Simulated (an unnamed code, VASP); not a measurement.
Two plane-wave programs on SnTe

```
Sn Te
1.0
     0.00000    3.08682    3.12065
     3.08682    0.00000    3.12065
     3.08682    3.08682    0.00000
Sn Te
1 1
Cartesian
  0.0000 0.0000 0.0000
  3.0868 3.0868 3.1207
```

Change from the starting cell: strained cell.

Alike in both runs: task relaxation of the atoms; functional LDA; k mesh 8 × 8 × 8; occupations gaussian, width 0.01 eV; no spin polarisation.

```csv
,VASP,unnamed code
version,VASP 6.6.1,unnamed code
potentials or method,"VASP PAW LDA potentials, release 64 (Sn_d, Te)","scalar-relativistic, plane waves, PAW"
plane-wave cutoff (eV),450,420
valence electrons in the cell,20,30
```

The unnamed code gave:

- gap on the k mesh at the Fermi level, each at its own relaxed structure (eV): 0.26

Problem. Which values does VASP return?

Solution. gap on the k mesh at the Fermi level, each at its own relaxed structure (eV): 0.28.

LDA's correlation is that of Perdew and Zunger in VASP and of Perdew and Wang (1992) in the unnamed code. VASP's potentials hold 20 valence electrons a cell and the unnamed code's 30, so a difference there can come from the potentials and not from the codes. The unnamed code's warnings: stress scf threshold loose.

Neither program's run includes spin-orbit coupling. Noted on VASP's run: the relaxation stopped at its first step, so nothing moved.

How long it took:

|  | VASP | unnamed code |
| --- | --- | --- |
| wall time | not given | 1.3 s |
| run on | 1 core | 4 threads |
| processor | virtual AMD Turin | Intel Xeon Platinum 8259CL (Skylake/Cascade Lake) |
| launch command | `mpirun -np 1 vasp_std > vasp.out` | `dft run input.yaml --threads 4 --pin off --max-ram 8192MiB --backend cpu --events-out ev --progress --plain --runs-dir out` |

Each time is that of a single run on a shared host, so it is rough. The unnamed code's time covers its whole relaxation. The unnamed code was a development build.
